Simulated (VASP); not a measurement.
# K2Pt (I4/mmm) in VASP: single point with LDA

Aim: the single point of K2Pt with LDA.

Everything below comes from runs of VASP 6.6.1. Logs are shortened: lines on timing, memory, paths and dates and some standing lists are left out, and cuts for length are marked.

## Step 1: The cell of the first run

It takes space group I4/mmm (No. 139, tetragonal). The conventional cell has a = 5.187 Å, b = 5.187 Å, c = 7.790 Å, α = 90.00°, β = 90.00°, γ = 90.00°. K (site symmetry -4m2) has 4 Pt at 3.24 Å and 6 K at 3.67 to 3.89 Å within 4.3 Å. Within 4.3 Å of Pt (site symmetry 4/mmm) lie 8 K at 3.24 Å.

## Step 2: Single point, LDA (strain -0.030 along x and y, +0.030 along z)

Input file INCAR:

```
  PREC = Accurate
  ENCUT = 500
  EDIFF = 1E-6
  ISMEAR = 0
  SIGMA = 0.05
  LREAL = F
  LASPH = T
  NELM = 120
  ALGO = Normal
  ISIF = 2
  LWAVE = F
  LCHARG = T
  LELF = T
  LVHAR = T
  NBANDS = 21
  GGA_COMPAT = F
```

Input file KPOINTS:

```
Automatic mesh
0
Gamma
  6 6 6
```

Input file POSCAR:

```
K2Pt
1.0
    0.0000000000      3.6680192458      3.8949070342
    3.6680192458      0.0000000000      3.8949070342
    3.6680192458      3.6680192458      0.0000000000
K Pt
2 1
Direct
    0.7500000000      0.7500000000      0.7500000000
    0.2500000000      0.2500000000      0.2500000000
    0.0000000000      0.0000000000      0.0000000000
```

Potentials or basis: VASP PAW LDA potentials, release 64 (K_sv, Pt).

On the command line:

```console
$ cat potpaw_LDA.64/K_sv/POTCAR potpaw_LDA.64/Pt/POTCAR > POTCAR
$ mpirun -np 1 vasp_std > vasp.out
```

OUTCAR:

```text
PREC = Accurate
   ENCUT = 500
   EDIFF = 1E-6
   ISMEAR = 0
   LREAL = F
   LASPH = T
   NELM = 120
   ISIF = 2

 ion  position               nearest neighbor table
   1  0.750  0.750  0.750-   3 3.24   3 3.24   3 3.24   3 3.24   2 3.67   2 3.67   2 3.67   2 3.67

   2  0.250  0.250  0.250-   3 3.24   3 3.24   3 3.24   3 3.24   1 3.67   1 3.67   1 3.67   1 3.67

   3  0.000  0.000  0.000-   1 3.24   1 3.24   1 3.24   1 3.24   2 3.24   2 3.24   2 3.24   2 3.24

  LATTYP: Found a body centered tetragonal cell.
 ALAT       =     5.1873625645
 C/A-ratio  =     1.5016906899

  Lattice vectors:

 A1 = (  -3.6680192458,   0.0000000000,   3.8949070342)
 A2 = (   3.6680192458,   0.0000000000,   3.8949070342)
 A3 = (   0.0000000000,   3.6680192458,  -3.8949070342)

Analysis of symmetry for initial positions (statically):
=====================================================================
 Subroutine PRICEL returns:
 Original cell was already a primitive cell.

 Routine SETGRP: Setting up the symmetry group for a
 body centered tetragonal supercell.

 Subroutine GETGRP returns: Found 16 space group operations
 (whereof 16 operations were pure point group operations)
 out of a pool of 16 trial point group operations.

The static configuration has the point symmetry D_4h.

Analysis of symmetry for dynamics (positions and initial velocities):
=====================================================================
 Subroutine PRICEL returns:
 Original cell was already a primitive cell.

 Routine SETGRP: Setting up the symmetry group for a
 body centered tetragonal supercell.

 Subroutine GETGRP returns: Found 16 space group operations
 (whereof 16 operations were pure point group operations)
 out of a pool of 16 trial point group operations.

The dynamic configuration has the point symmetry D_4h.

 Subroutine INISYM returns: Found 16 space group operations
 (whereof 16 operations are pure point group operations),
 and found     1 'primitive' translations

----------------------------------------------------------------------------------------

                                     Primitive cell

  volume of cell :     104.8070

  direct lattice vectors                    reciprocal lattice vectors
     0.000000000  3.668019246  3.894907034    -0.136313352  0.136313352  0.128372769
     3.668019246  0.000000000  3.894907034     0.136313352 -0.136313352  0.128372769
     3.668019246  3.668019246  0.000000000     0.136313352  0.136313352 -0.128372769

  length of vectors
     5.350202425  5.350202425  5.187362564     0.231607918  0.231607918  0.231607918

  position of ions in fractional coordinates (direct lattice)
     0.750000000  0.750000000  0.750000000
     0.250000000  0.250000000  0.250000000
     0.000000000  0.000000000  0.000000000

  ion indices of the primitive-cell ions
   primitive index   ion index
                 1           1
                 2           2
                 3           3

----------------------------------------------------------------------------------------

 KPOINTS: Automatic mesh

Automatic generation of k-mesh.
 Grid dimensions read from file:
 generate k-points for:    6    6    6

 Generating k-lattice:

  Cartesian coordinates                     Fractional coordinates (reciprocal lattice)
    -0.022718892  0.022718892  0.021395461     0.166666667  0.000000000  0.000000000
     0.022718892 -0.022718892  0.021395461     0.000000000  0.166666667  0.000000000
     0.022718892  0.022718892 -0.021395461     0.000000000  0.000000000  0.166666667

  Length of vectors
     0.038601320  0.038601320  0.038601320

  Shift w.r.t. Gamma in fractional coordinates (k-lattice)
     0.000000000  0.000000000  0.000000000

 Subroutine IBZKPT returns following result:
 ===========================================

 Found     30 irreducible k-points:

 Following reciprocal coordinates:
            Coordinates               Weight
  0.000000  0.000000  0.000000      1.000000
  0.166667  0.000000  0.000000      8.000000
  0.333333 -0.000000  0.000000      8.000000
  0.500000  0.000000  0.000000      4.000000
  0.166667  0.166667  0.000000      2.000000
  0.333333  0.166667  0.000000      8.000000
[... 16 lines left out ...]
  0.333333  0.000000  0.333333      4.000000
  0.500000  0.000000  0.333333     16.000000
 [... further k-points ...]
   k-points           NKPTS =     30   k-points in BZ     NKDIM =     30   number of bands    NBANDS=     21
   number of dos      NEDOS =    301   number of ions     NIONS =      3
   total plane-waves  NPLWV =  64000
   dimension x,y,z NGX =    40 NGY =   40 NGZ =   40
   dimension x,y,z NGXF=    80 NGYF=   80 NGZF=   80
   ions per type =               2   1
   NGX,Y,Z   is equivalent  to a cutoff of  12.43, 12.43, 12.82 a.u.
   NGXF,Y,Z  is equivalent  to a cutoff of  24.86, 24.86, 25.64 a.u.
 SYSTEM =  unknown system
   PREC   = accura    normal or accurate (medium, high low for compatibility)
   ISTART =      0    job   : 0-new  1-cont  2-samecut
   ICHARG =      2    charge: 1-file 2-atom 10-const
   ISPIN  =      1    spin polarized calculation?
   LNONCOLLINEAR =      F non collinear calculations
   LSORBIT =      F    spin-orbit coupling
   LASPH  =      T    aspherical Exc in radial PAW
   ENCUT  =  500.0 eV  36.75 Ry    6.06 a.u.   9.75  9.75  9.46*2*pi/ulx,y,z
   NELM   =    120;   NELMIN=  2; NELMDL= -5     # of ELM steps
   EDIFF  = 0.1E-05   stopping-criterion for ELM
   LREAL  =      F    real-space projection
[... 7 lines left out ...]
   TEBEG  =    0.0;   TEEND  =   0.0 temperature during run
   PSTRESS=    0.0 pullay stress
   NELECT =      28.0000    total number of electrons
   NUPDOWN=      -1.0000    fix difference up-down
   EMIN   =  10.00;   EMAX   =-10.00  energy-range for DOS
   EFERMI =   0.00;   METHOD = LEGACY
   ISMEAR =     0;   SIGMA  =   0.05  broadening in eV -4-tet -1-fermi 0-gaus
   EFERMI_NEDOS =   21; number of points for ismear=-14 and -15
   IALGO  =     38    algorithm
   IMIX   =      4    mixing-type and parameters
     AMIX     =   0.40;   BMIX     =  1.00
     AMIX_MAG =   1.60;   BMIX_MAG =  1.00
  volume/ion in A,a.u.               =      34.94       235.76
  Fermi-wavevector in a.u.,A,eV,Ry     =   1.054381  1.992490 15.125848  1.111718
  Thomas-Fermi vector in A             =   2.189539
   LORBIT       =      0    0 simple, 1 ext, 2 COOP (PROOUT), +10 PAW based schemes
   GGA     = CA    functional components
   LHFCALC =     F    Hartree Fock is set to
   AEXX    =    0.0000 exact exchange contribution
   IVDW    =     0    specifies the selected vdW correction
   LEPSILON=     F    determine dielectric tensor
   LRPA    =     F    only Hartree local field effects (RPA)
 non-spin polarized calculation
 Gauss-broadening in eV      SIGMA  =   0.05
  energy-cutoff  :      500.00
  volume of cell :      104.81
 maximum number of plane-waves:      2695
   NGX = 19   NGY = 19   NGZ = 19

 number of electron      28.0000003 magnetization

 Free energy of the ion-electron system (eV)
  ---------------------------------------------------
  ext. energy  EPLUGINS =         0.00000000
  ---------------------------------------------------
  free energy    TOTEN  =        -9.46878231 eV

  energy without entropy =       -9.46878231  energy(sigma->0) =       -9.46878231

 E-fermi :   0.4043     XC(G=0):  -8.1533

 val. band max:        0.1762261836   @ k =   0.5000   0.5000   0.0000
 cond. band min:       1.5223537638   @ k =   0.5000   0.0000   0.0000
 fundamental gap:      1.3461275802
 Fermi energy:         0.4043384238

 k-point     1 :       0.0000    0.0000    0.0000
  band No.  band energies     occupation
      1     -29.1180      2.00000
      2     -29.0346      2.00000
      3     -13.0181      2.00000
      4     -13.0181      2.00000
      5     -12.8914      2.00000
      6     -12.7445      2.00000
[... 13 lines left out ...]
     20       6.1318      0.00000
     21       9.1337      0.00000

 k-point     2 :       0.1667    0.0000    0.0000
  band No.  band energies     occupation
      1     -29.1121      2.00000
      2     -29.0400      2.00000
      3     -13.0004      2.00000
      4     -12.9982      2.00000
      5     -12.8830      2.00000
      6     -12.7596      2.00000
[... 13 lines left out ...]
     20       6.9087      0.00000
     21       8.0940      0.00000

 k-point     3 :       0.3333   -0.0000    0.0000
  band No.  band energies     occupation
      1     -29.0964      2.00000
      2     -29.0549      2.00000
      3     -12.9532      2.00000
      4     -12.9432      2.00000
      5     -12.8609      2.00000
      6     -12.8112      2.00000
[... 13 lines left out ...]
     20       6.7969      0.00000
     21       7.3203      0.00000

 k-point     4 :       0.5000    0.0000    0.0000
  band No.  band energies     occupation
      1     -29.0757      2.00000
      2     -29.0751      2.00000
      3     -12.8951      2.00000
      4     -12.8784      2.00000
      5     -12.8696      2.00000
      6     -12.8624      2.00000
[... 13 lines left out ...]
     20       6.4243      0.00000
     21       7.0684      0.00000

 k-point     5 :       0.1667    0.1667    0.0000
  band No.  band energies     occupation
      1     -29.1134      2.00000
      2     -29.0386      2.00000
      3     -13.0242      2.00000
      4     -13.0242      2.00000
      5     -12.8359      2.00000
      6     -12.8165      2.00000
[... 13 lines left out ...]
     20       7.0715      0.00000
     21       7.9921      0.00000
[... 382 lines left out ...]
     20       6.7329      0.00000
     21       7.2258      0.00000

 k-point    22 :      -0.3333    0.5000    0.1667
  band No.  band energies     occupation
      1     -29.0914      2.00000
      2     -29.0588      2.00000
      3     -13.0653      2.00000
      4     -13.0008      2.00000
      5     -12.9523      2.00000
      6     -12.7863      2.00000
[... 13 lines left out ...]
     20       6.6910      0.00000
     21       7.1520      0.00000

 k-point    23 :       0.3333    0.0000    0.3333
  band No.  band energies     occupation
      1     -29.0917      2.00000
      2     -29.0588      2.00000
      3     -13.0556      2.00000
      4     -13.0264      2.00000
      5     -12.9260      2.00000
      6     -12.7425      2.00000
[... 13 lines left out ...]
     20       6.4282      0.00000
     21       7.1487      0.00000

 k-point    24 :       0.5000    0.0000    0.3333
  band No.  band energies     occupation
      1     -29.0820      2.00000
      2     -29.0680      2.00000
      3     -13.0926      2.00000
      4     -13.0437      2.00000
      5     -12.9248      2.00000
      6     -12.7251      2.00000
[... 13 lines left out ...]
     20       6.3543      0.00000
     21       6.8649      0.00000

 [... further k-points ...]

------------------------ aborting loop because EDIFF is reached ----------------------------------------

  FORCE on cell =-STRESS in cart. coord.  units (eV):
  Direction    XX          YY          ZZ          XY          YZ          ZX
  --------------------------------------------------------------------------------------
  -------------------------------------------------------------------------------------
  Total       -0.6284536     -0.6284536     -1.5080626      0.0000000      0.0000000     -0.0000000
  in kB       -9.6071258     -9.6071258    -23.0536471      0.0000000      0.0000000     -0.0000000
  external PRESSURE =     -14.0892996 kB  Pullay stress =       0.0000000 kB

 VOLUME and BASIS-vectors are now :
 -----------------------------------------------------------------------------
  energy-cutoff  :      500.00
  volume of cell :      104.81
      direct lattice vectors                 reciprocal lattice vectors
     0.000000000  3.668019246  3.894907034    -0.136313352  0.136313352  0.128372769
     3.668019246  0.000000000  3.894907034     0.136313352 -0.136313352  0.128372769
     3.668019246  3.668019246  0.000000000     0.136313352  0.136313352 -0.128372769

 POSITION                                       TOTAL-FORCE (eV/Angst)
 -----------------------------------------------------------------------------------
      5.50203      5.50203      5.84236         0.000000      0.000000     -0.000000
      1.83401      1.83401      1.94745        -0.000000     -0.000000      0.000000
      0.00000      0.00000      0.00000         0.000000     -0.000000      0.000000
 -----------------------------------------------------------------------------------
    total drift:                               -0.000000     -0.000000      0.000000

  FREE ENERGIE OF THE ION-ELECTRON SYSTEM (eV)
  ---------------------------------------------------
  free  energy   TOTEN  =        -9.4687823117 eV

  energy  without entropy=       -9.4687823117  energy(sigma->0) =       -9.46878231
```

It took 80 s on 1 thread of Intel Xeon 8481C, shared host; peak memory 0.23 GiB.

What came out:

* Free energy: -9.4688 eV
* Pressure: -1.4 GPa
* Band gap on the k mesh: 1.35 eV (least direct gap 1.38 eV)

Levels at points of the mesh, in eV from the valence-band top:
```
           k point  band 12  band 13  band 14  band 15  band 16  band 17
(0.00, 0.00, 0.00)    -0.09    -0.09    -0.07     3.34     3.57     3.57
(0.50, 0.00, 0.00)    -0.15    -0.12    -0.06     1.35     4.03     4.35
(0.50, 0.50, 0.00)    -0.13    -0.13     0.00     1.38     3.77     4.45
(0.50, 0.00, 0.50)    -0.09    -0.04    -0.03     1.63     3.81     4.13
```

Caveat: the cell differs from its parent crystal (strain -0.030 along x and y, +0.030 along z); spin-orbit coupling is left out, which moves the levels of the heavy elements.
